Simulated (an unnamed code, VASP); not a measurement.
One calculation of RuS2, two programs

The input INCAR:

```
SYSTEM = RuS2
  ALGO = Normal
  EDIFF = 1E-6
  ENCUT = 520
  GGA = PE
  ISIF = 2
  ISMEAR = 0
  ISPIN = 2
  LASPH = .True.
  LCHARG = .True.
  LELF = .True.
  LMAXMIX = 4
  LORBIT = 11
  LREAL = .False.
  LVHAR = .True.
  LWAVE = .False.
  MAGMOM = 0.5 0 0
  NBANDS = 24
  NELM = 150
  PREC = Accurate
  SIGMA = 0.1
```

KPOINTS

```
k-points
0
Gamma
  12 12 8
  0 0 0
```

Contents of POSCAR:

```
RuS2
1.0
    3.4375932958      0.0000000000      0.0000000000
   -1.7187966479      2.9770431220      0.0000000000
    0.0000000000      0.0000000000      5.1522938752
Ru S
1 2
Direct
    0.0000000000      0.0000000000      0.0000000000
    0.3333333333      0.6666666667      0.2537349879
    0.6666666667      0.3333333333      0.7462650121
```

Input for the unnamed code:

```yaml
crystal:
  lattice:
    - [3.4375932958, 0.0, 0.0]
    - [-1.7187966479, 2.977043122, 0.0]
    - [0.0, 0.0, 5.1522938752]
  atoms:
    - { symbol: Ru, position: [0.0, 0.0, 0.0], spin: 0.5 }
    - { symbol: S, position: [0.3333333333, 0.6666666667, 0.2537349879] }
    - { symbol: S, position: [0.6666666667, 0.3333333333, 0.7462650121] }
basis:
  ecutwfc: 420
kpoints:
  mp_grid: { grid: [12, 12, 8] }
hamiltonian:
  xc: pbe
scf:
  occupations: { method: gaussian, width: 0.1 }
  lower_state_search: "off"
output:
  forces: true
  stress: true
  eigenvalues: true
  populations: true
magnetization:
  spin_polarized: true
```

Alike in both runs: task single point; functional PBE; k mesh 12 × 12 × 8; occupations gaussian, width 0.1 eV; collinear spin.

|  | VASP | unnamed code |
| --- | --- | --- |
| version | VASP 6.6.1 | unnamed code |
| potentials or method | VASP PAW PBE potentials, release 64 (Ru_pv, S) | scalar-relativistic, plane waves, PAW |
| plane-wave cutoff (eV) | 520 | 420 |
| valence electrons in the cell | 26 | 28 |

```tsv
	VASP	unnamed code	unnamed code less VASP
gap on the k mesh at the Fermi level (eV)	none	none	-
pressure (GPa)	-0.2	0.0	+0.22
traceless stress, the component that is largest in VASP (GPa)	0.11	0.01	-0.099
rms of the force components (eV/Å)	0.007	0.001	-0.0064
net moment per atom (μB)	0.25	0.25	-0.002
size of the moment on the site where the two differ most (μB)	0.56	0.48	-0.072
```

Site moments also hang on the region over which each program counts them. Atom by atom the forces differ by 0.008 eV/Å (rms over components). A gap of «none» marks a metal or a gap that the smearing closes. The functional is the same, so the differences come from potentials, cutoffs and numerics. VASP's potentials hold 26 valence electrons a cell and the unnamed code's 28, so a difference there can come from the potentials and not from the codes.

Run times:

|  | unnamed code | VASP |
| --- | --- | --- |
| wall time | 68 s | not given |
| run on | 1 thread | 1 core |
| processor | Intel Xeon at 2.5 GHz (Skylake/Cascade Lake) | Intel Xeon 8259CL |
| launch command | `dft run input.yaml --threads 1 --pin off --max-ram 2560MiB --backend cpu --events-out ev --progress --plain --runs-dir out` | `mpirun -np 1 vasp_std > vasp.out` |

Each run was timed once on a host shared with other jobs, which can slow it. A run may also have computed things that aren't shown. The unnamed code was a development build.
